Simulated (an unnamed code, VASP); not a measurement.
# Ta4O in VASP and in the unnamed code

```
Ta O
1.0
     3.21094    0.00000    0.00000
     0.00000    3.21094    0.00000
     0.00000    0.00000    7.34198
Ta O
4 1
Cartesian
  -0.0866 -0.0866 3.5844
  1.5189 1.5189 5.6606
  1.5189 1.5189 1.5082
  -0.0866 -0.0866 -0.0866
  1.6055 1.6055 3.6710
```

Change from the starting cell: all Ta atoms moved -0.150 Å, as atom 1 along Cartesian [1 1 1].

Alike in both runs: task single point; functional PBEsol; k mesh 14 × 14 × 8; occupations gaussian, width 0.15 eV; no spin polarisation.

|  | VASP | unnamed code |
| --- | --- | --- |
| version | VASP 6.6.1 | unnamed code |
| potentials or method | VASP PAW PBE potentials, release 64 (Ta_pv, O) | scalar-relativistic, plane waves, PAW |
| plane-wave cutoff (eV) | 520 | 420 |
| valence electrons in the cell | 50 | 58 |

|  | VASP | unnamed code | unnamed code less VASP |
| --- | --- | --- | --- |
| gap on the k mesh at the Fermi level (eV) | none | none | - |
| pressure (GPa) | 1.5 | 1.1 | -0.39 |
| traceless stress, the component that is largest in VASP (GPa) | 0.89 | 0.87 | -0.013 |
| rms of the force components (eV/Å) | 0.608 | 0.594 | -0.0145 |

VASP's potentials were made for PBE, not for PBEsol. Atom by atom the forces differ by 0.020 eV/Å (rms over components). A gap of «none» marks a metal or a gap that the smearing closes. VASP's potentials hold 50 valence electrons a cell and the unnamed code's 58, so a difference there can come from the potentials and not from the codes.

Neither program's run includes spin-orbit coupling.

How long it took:

- unnamed code: 42 s of wall time on 1 thread of an Intel Xeon 6975P-C (Granite Rapids), started by `dft run input.yaml --threads 1 --pin off --max-ram 2560MiB --backend cpu --events-out ev --progress --plain --runs-dir out`.

Each run was timed once on a host shared with other jobs, which can slow it. A run may also have computed things that aren't shown. The unnamed code was a development build. These times show the scale of the cost.
